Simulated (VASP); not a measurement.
# YAu in VASP: single point with LDA

Aim: the single point of YAu with LDA.

All numbers are computed with VASP 6.6.1; they aren't measurements. Logs are shortened: lines on timing, memory, paths and dates and some standing lists are left out, and cuts for length are marked.

## 1. The cell of the first run

The cell holds a slab with vacuum, 6 atoms: a = 5.033 Å, b = 3.559 Å, c = 17.033 Å, α = 90.00°, β = 90.00°, γ = 90.00°.

## 2. Single point, LDA

Input file INCAR:

```
ALGO     = Normal         # electronic algorithm
DIPOL    = 0.5 0.5 0.500
EDIFF    = 1E-6           # SCF threshold, eV
ENCUT    = 400            # plane-wave cutoff, eV
GGA      = CA             # functional
GGA_COMPAT= F            
IDIPOL   = 3            
ISIF     = 2              # what is computed and relaxed
ISMEAR   = 1              # smearing method
LASPH    = T              # aspherical terms in the spheres
LCHARG   = F              # write CHGCAR
LDIPOL   = T            
LREAL    = F              # projectors in reciprocal space
LWAVE    = F              # write WAVECAR
NBANDS   = 42             # bands
NELM     = 120            # most SCF steps
NELMDL   = -8           
PREC     = Accurate       # precision mode
SIGMA    = 0.1            # smearing width, eV
```

Input file KPOINTS:

```
k-points
0
Gamma
  4 5 1
```

Input file POSCAR:

```
YAu
1.0
    5.0331860685      0.0000000000      0.0000000000
    0.0000000000      3.5590000000      0.0000000000
    0.0000000000      0.0000000000     17.0331860685
Y Au
3 3
Direct
    0.5000000000      0.5000000000      0.3522535347
    0.0000000000      0.5000000000      0.5000000000
    0.5000000000      0.5000000000      0.6477464653
    0.0000000000      0.0000000000      0.3522535347
    0.5000000000      0.0000000000      0.5000000000
    0.0000000000      0.0000000000      0.6477464653
```

Potentials or basis: VASP PAW LDA potentials, release 64 (Y_sv, Au).

The run is started by

```sh
> cat potpaw_LDA.64/Y_sv/POTCAR potpaw_LDA.64/Au/POTCAR > POTCAR
> mpirun -np 1 vasp_std > vasp.out
```

OUTCAR:

```text
EDIFF = 1E-6
   ENCUT = 400
   GGA = CA
   ISIF = 2
   ISMEAR = 1
   LASPH = T
   LREAL = F
   NELM = 120
   NELMDL = -8
   PREC = Accurate

 ion  position               nearest neighbor table
   1  0.500  0.500  0.352-   4 3.08   4 3.08   4 3.08   4 3.08   5 3.08   5 3.08   2 3.56   2 3.56

   2  0.000  0.500  0.500-   5 3.08   5 3.08   5 3.08   5 3.08   4 3.08   6 3.08   6 3.08   4 3.08
                             1 3.56   3 3.56   1 3.56   3 3.56
   3  0.500  0.500  0.648-   6 3.08   6 3.08   6 3.08   6 3.08   5 3.08   5 3.08   2 3.56   2 3.56

   4  0.000  0.000  0.352-   1 3.08   1 3.08   1 3.08   1 3.08   2 3.08   2 3.08   5 3.56   5 3.56

   5  0.500  0.000  0.500-   2 3.08   2 3.08   2 3.08   2 3.08   1 3.08   3 3.08   3 3.08   1 3.08
                             6 3.56   4 3.56   6 3.56   4 3.56
   6  0.000  0.000  0.648-   3 3.08   3 3.08   3 3.08   3 3.08   2 3.08   2 3.08   5 3.56   5 3.56

  LATTYP: Found a simple orthorhombic cell.
 ALAT       =     3.5590000000
 B/A-ratio  =     1.4142135624
 C/A-ratio  =     4.7859471954

  Lattice vectors:

 A1 = (   0.0000000000,  -3.5590000000,   0.0000000000)
 A2 = (   5.0331860685,   0.0000000000,   0.0000000000)
 A3 = (   0.0000000000,   0.0000000000,  17.0331860685)

Analysis of symmetry for initial positions (statically):
=====================================================================
 Subroutine PRICEL returns:
 Original cell was already a primitive cell.

 Routine SETGRP: Setting up the symmetry group for a
 simple orthorhombic supercell.

 Subroutine GETGRP returns: Found  8 space group operations
 (whereof  8 operations were pure point group operations)
 out of a pool of  8 trial point group operations.

The static configuration has the point symmetry D_2h.

Analysis of symmetry for dynamics (positions and initial velocities):
=====================================================================
 Subroutine PRICEL returns:
 Original cell was already a primitive cell.

 Routine SETGRP: Setting up the symmetry group for a
 simple orthorhombic supercell.

 Subroutine GETGRP returns: Found  8 space group operations
 (whereof  8 operations were pure point group operations)
 out of a pool of  8 trial point group operations.

The dynamic configuration has the point symmetry D_2h.

 Subroutine INISYM returns: Found  8 space group operations
 (whereof  8 operations are pure point group operations),
 and found     1 'primitive' translations

----------------------------------------------------------------------------------------

                                     Primitive cell

  volume of cell :     305.1173

  direct lattice vectors                    reciprocal lattice vectors
     5.033186069  0.000000000  0.000000000     0.198681310  0.000000000  0.000000000
     0.000000000  3.559000000  0.000000000     0.000000000  0.280977803  0.000000000
     0.000000000  0.000000000 17.033186069     0.000000000  0.000000000  0.058708922

  length of vectors
     5.033186069  3.559000000 17.033186069     0.198681310  0.280977803  0.058708922

  position of ions in fractional coordinates (direct lattice)
     0.500000000  0.500000000  0.352253535
     0.000000000  0.500000000  0.500000000
     0.500000000  0.500000000  0.647746465
     0.000000000  0.000000000  0.352253535
     0.500000000  0.000000000  0.500000000
     0.000000000  0.000000000  0.647746465

  ion indices of the primitive-cell ions
   primitive index   ion index
                 1           1
                 2           2
                 3           3
                 4           4
                 5           5
                 6           6

----------------------------------------------------------------------------------------

 KPOINTS: k-points

Automatic generation of k-mesh.
 Grid dimensions read from file:
 generate k-points for:    4    5    1

 Generating k-lattice:

  Cartesian coordinates                     Fractional coordinates (reciprocal lattice)
     0.049670327  0.000000000  0.000000000     0.250000000  0.000000000  0.000000000
     0.000000000  0.056195561  0.000000000     0.000000000  0.200000000  0.000000000
     0.000000000  0.000000000  0.058708922     0.000000000  0.000000000  1.000000000

  Length of vectors
     0.049670327  0.056195561  0.058708922

  Shift w.r.t. Gamma in fractional coordinates (k-lattice)
     0.000000000  0.000000000  0.000000000

 Subroutine IBZKPT returns following result:
 ===========================================

 Found      9 irreducible k-points:

 Following reciprocal coordinates:
            Coordinates               Weight
  0.000000  0.000000  0.000000      1.000000
  0.250000  0.000000  0.000000      2.000000
  0.500000  0.000000  0.000000      1.000000
  0.000000  0.200000  0.000000      2.000000
  0.250000  0.200000  0.000000      4.000000
  0.500000  0.200000  0.000000      2.000000
  0.000000  0.400000  0.000000      2.000000
  0.250000  0.400000  0.000000      4.000000
  0.500000  0.400000  0.000000      2.000000
   k-points           NKPTS =      9   k-points in BZ     NKDIM =      9   number of bands    NBANDS=     42
   number of dos      NEDOS =    301   number of ions     NIONS =      6
   total plane-waves  NPLWV =  96768
   dimension x,y,z NGX =    36 NGY =   24 NGZ =  112
   dimension x,y,z NGXF=    72 NGYF=   48 NGZF=  224
   ions per type =               3   3
   NGX,Y,Z   is equivalent  to a cutoff of  11.89, 11.21, 10.93 a.u.
   NGXF,Y,Z  is equivalent  to a cutoff of  23.78, 22.42, 21.86 a.u.
 SYSTEM =  unknown system
   PREC   = accura    normal or accurate (medium, high low for compatibility)
   ISTART =      0    job   : 0-new  1-cont  2-samecut
   ICHARG =      2    charge: 1-file 2-atom 10-const
   ISPIN  =      1    spin polarized calculation?
   LNONCOLLINEAR =      F non collinear calculations
   LSORBIT =      F    spin-orbit coupling
   LASPH  =      T    aspherical Exc in radial PAW
   ENCUT  =  400.0 eV  29.40 Ry    5.42 a.u.   8.21  5.80 27.78*2*pi/ulx,y,z
   NELM   =    120;   NELMIN=  2; NELMDL= -8     # of ELM steps
   EDIFF  = 0.1E-05   stopping-criterion for ELM
   LREAL  =      F    real-space projection
   EDIFFG = 0.1E-04   stopping-criterion for IOM
   NSW    =      0    number of steps for IOM
   IBRION =     -1    ionic relax: 0-MD 1-quasi-New 2-CG
   NFREE  =      0    steps in history (QN), initial steepest desc. (CG)
   ISIF   =      2    stress and relaxation
   ISYM   =      2    0-nonsym 1-usesym 2-fastsym
   POTIM  = 0.5000    time-step for ionic-motion
   TEBEG  =    0.0;   TEEND  =   0.0 temperature during run
   PSTRESS=    0.0 pullay stress
   NELECT =      66.0000    total number of electrons
   NUPDOWN=      -1.0000    fix difference up-down
   EMIN   =  10.00;   EMAX   =-10.00  energy-range for DOS
   EFERMI =   0.00;   METHOD = LEGACY
   ISMEAR =     1;   SIGMA  =   0.10  broadening in eV -4-tet -1-fermi 0-gaus
   EFERMI_NEDOS =   21; number of points for ismear=-14 and -15
   IALGO  =     38    algorithm
   IMIX   =      4    mixing-type and parameters
     AMIX     =   0.40;   BMIX     =  1.00
     AMIX_MAG =   1.60;   BMIX_MAG =  1.00
  volume/ion in A,a.u.               =      50.85       343.17
  Fermi-wavevector in a.u.,A,eV,Ry     =   0.982729  1.857089 13.139917  0.965757
  Thomas-Fermi vector in A             =   2.113834
   LORBIT       =      0    0 simple, 1 ext, 2 COOP (PROOUT), +10 PAW based schemes
   GGA     = CA    functional components
   LHFCALC =     F    Hartree Fock is set to
   AEXX    =    0.0000 exact exchange contribution
   IVDW    =     0    specifies the selected vdW correction
   LEPSILON=     F    determine dielectric tensor
   LRPA    =     F    only Hartree local field effects (RPA)
 non-spin polarized calculation
 Methfessel and Paxton  Order N= 1 SIGMA  =   0.10
  energy-cutoff  :      400.00
  volume of cell :      305.12
 maximum number of plane-waves:      5600
 NGX is ok and might be reduce to    36

 number of electron      66.0000008 magnetization

 dipolmoment           0.000000      0.000000     -0.000000 electrons x Angstroem

 Free energy of the ion-electron system (eV)
  ---------------------------------------------------
  ext. energy  EPLUGINS =         0.00000000
  ---------------------------------------------------
  free energy    TOTEN  =       -36.50331182 eV

  energy without entropy =      -36.50494679  energy(sigma->0) =      -36.50385681

 E-fermi :   0.7597     XC(G=0):  -6.1367

 val. band max:        0.7304539869   @ k =   0.0000   0.4000   0.0000
 cond. band min:       0.7639462223   @ k =   0.5000   0.4000   0.0000
 fundamental gap:      0.0334922354
 Fermi energy:         0.7597462578

 k-point     1 :       0.0000    0.0000    0.0000
  band No.  band energies     occupation
      1     -42.4070      2.00000
      2     -42.4054      2.00000
      3     -42.1788      2.00000
      4     -22.6293      2.00000
      5     -22.6042      2.00000
      6     -22.5265      2.00000
[... 34 lines left out ...]
     41       3.3255      0.00000
     42       3.3291      0.00000

 k-point     2 :       0.2500    0.0000    0.0000
  band No.  band energies     occupation
      1     -42.4060      2.00000
      2     -42.4050      2.00000
      3     -42.1791      2.00000
      4     -22.6346      2.00000
      5     -22.6187      2.00000
      6     -22.5278      2.00000
[... 34 lines left out ...]
     41       2.8544      0.00000
     42       3.0349      0.00000

 k-point     3 :       0.5000    0.0000    0.0000
  band No.  band energies     occupation
      1     -42.4051      2.00000
      2     -42.4047      2.00000
      3     -42.1794      2.00000
      4     -22.6566      2.00000
      5     -22.5930      2.00000
      6     -22.5810      2.00000
[... 222 lines left out ...]
      4     -22.5934      2.00000
      5     -22.5895      2.00000
      6     -22.5811      2.00000
[... 34 lines left out ...]
     41       2.9809      0.00000
     42       3.5776      0.00000

 k-point     9 :       0.5000    0.4000    0.0000
  band No.  band energies     occupation
      1     -42.3838      2.00000
      2     -42.3837      2.00000
      3     -42.1575      2.00000
      4     -22.6105      2.00000
      5     -22.5727      2.00000
      6     -22.5684      2.00000
[... 34 lines left out ...]
     41       2.9915      0.00000
     42       3.3225      0.00000

------------------------ aborting loop because EDIFF is reached ----------------------------------------

 vacuum level on the upper side and lower side of the slab       (xc-potential included)        -0.432        -0.432

  FORCE on cell =-STRESS in cart. coord.  units (eV):
  Direction    XX          YY          ZZ          XY          YZ          ZX
  --------------------------------------------------------------------------------------
  -------------------------------------------------------------------------------------
  Total       -8.1576019     -5.0878065     -5.0034763     -0.0000000      0.0000000      0.0000000
  in kB      -42.8357350    -26.7161767    -26.2733569     -0.0000000      0.0000000      0.0000000
  external PRESSURE =     -31.9417562 kB  Pullay stress =       0.0000000 kB

 VOLUME and BASIS-vectors are now :
 -----------------------------------------------------------------------------
  energy-cutoff  :      400.00
  volume of cell :      305.12
      direct lattice vectors                 reciprocal lattice vectors
     5.033186069  0.000000000  0.000000000     0.198681310  0.000000000  0.000000000
     0.000000000  3.559000000  0.000000000     0.000000000  0.280977803  0.000000000
     0.000000000  0.000000000 17.033186069     0.000000000  0.000000000  0.058708922

 POSITION                                       TOTAL-FORCE (eV/Angst)
 -----------------------------------------------------------------------------------
      2.51659      1.77950      6.00000         0.000000     -0.000000      0.116729
      0.00000      1.77950      8.51659         0.000000     -0.000000      0.000000
      2.51659      1.77950     11.03319         0.000000     -0.000000     -0.116729
      0.00000      0.00000      6.00000         0.000000      0.000000      0.866217
      2.51659      0.00000      8.51659         0.000000     -0.000000      0.000000
      0.00000      0.00000     11.03319         0.000000     -0.000000     -0.866217
 -----------------------------------------------------------------------------------
    total drift:                                0.000000      0.000000      0.000000

  FREE ENERGIE OF THE ION-ELECTRON SYSTEM (eV)
  ---------------------------------------------------
  free  energy   TOTEN  =       -36.5033118215 eV

  energy  without entropy=      -36.5049467904  energy(sigma->0) =      -36.50385681

 vacuum level on the upper side and lower side of the slab         4.082         4.082
```

It took 4.2 min on 1 thread of Intel Xeon 8481C, shared host; peak memory 0.27 GiB.

Results:

* Free energy: -36.5033 eV
* Largest force: 0.866 eV/Å
* Band gap on the k mesh: zero (bands 33 and 34 overlap by 0.57 eV)

Forces in eV/Å, atoms in the order of the input:
```
Y    0.000  0.000  0.117
Y    0.000  0.000  0.000
Y    0.000  0.000 -0.117
Au   0.000  0.000  0.866
Au   0.000  0.000  0.000
Au   0.000  0.000 -0.866
```

Caveat: spin-orbit coupling is left out, which moves the levels of the heavy elements.

The gap in the log of VASP goes by the Fermi energy; the results here count the filled bands.